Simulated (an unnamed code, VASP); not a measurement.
Two plane-wave programs on Rh

The input INCAR:

```
SYSTEM = Rh
  ALGO = Fast
  EDIFF = 1E-6
  ENCUT = 520
  GGA = PS
  ISIF = 2
  ISMEAR = 0
  LASPH = .TRUE.
  LCHARG = .FALSE.
  LREAL = .FALSE.
  LWAVE = .FALSE.
  NBANDS = 22
  NELM = 60
  PREC = Accurate
  SIGMA = 0.15
```

Contents of KPOINTS:

```
k-points
0
G
  24 24 14
  0 0 0
```

File POSCAR:

```
Rh
1.0
    2.6887360850      0.0000000000      0.1763810872
   -1.3443680425      2.3285137537     -0.0881905436
    0.2839837280      0.0000000000      4.3290202437
Rh
2
Direct
    0.6666666667      0.3333333333      0.7500000000
    0.3333333333      0.6666666667      0.2500000000
```

Input for the unnamed code:

```yaml
crystal:
  lattice:
    - [2.688736085, 0.0, 0.1763810872]
    - [-1.3443680425, 2.3285137537, -0.0881905436]
    - [0.283983728, 0.0, 4.3290202437]
  atoms:
    - { symbol: Rh, position: [0.6666666667, 0.3333333333, 0.75] }
    - { symbol: Rh, position: [0.3333333333, 0.6666666667, 0.25] }
basis:
  ecutwfc: 420
kpoints:
  mp_grid: { grid: [24, 24, 14] }
hamiltonian:
  xc: pbesol
scf:
  occupations: { method: gaussian, width: 0.15 }
output:
  forces: true
  stress: true
  eigenvalues: true
```

Change from the starting cell: strain +0.1312 x Voigt [0, 0, 0, 0, 1, 0], atoms carried along.

Alike in both runs: task single point; functional PBEsol; k mesh 24 × 24 × 14; occupations gaussian, width 0.15 eV; no spin polarisation.

```csv
,VASP,unnamed code
version,VASP 6.6.1,unnamed code
potentials or method,"VASP PAW PBE potentials, release 64 (Rh_pv)","scalar-relativistic, plane waves, PAW"
plane-wave cutoff (eV),520,420
valence electrons in the cell,30,34
```

|  | VASP | unnamed code | unnamed code less VASP |
| --- | --- | --- | --- |
| gap on the k mesh at the Fermi level (eV) | none | none | - |
| pressure (GPa) | 3.9 | 3.8 | -0.01 |
| traceless stress, the component that is largest in VASP (GPa) | -11.27 | -11.24 | +0.032 |
| rms of the force components (eV/Å) | 0.166 | 0.166 | -0.0002 |

VASP's potentials were made for PBE, not for PBEsol. Atom by atom the forces differ by 0.000 eV/Å (rms over components). A gap of «none» marks a metal or a gap that the smearing closes. VASP's potentials hold 30 valence electrons a cell and the unnamed code's 34, so a difference there can come from the potentials and not from the codes.

Cost of the runs:

|  | unnamed code | VASP |
| --- | --- | --- |
| wall time | 14 s | not given |
| run on | 1 thread | 1 core |
| processor | AMD EPYC 9R45 (Zen 5) | Intel Xeon 6975P-C (Granite Rapids) |
| launch command | `dft run input.yaml --threads 1 --pin off --max-ram 2560MiB --backend cpu --events-out ev --progress --plain --runs-dir out` | `mpirun -np 1 vasp_std > vasp.out` |

Each run was timed once on a host shared with other jobs, which can slow it. A run may also have computed things that aren't shown. The unnamed code was a development build.
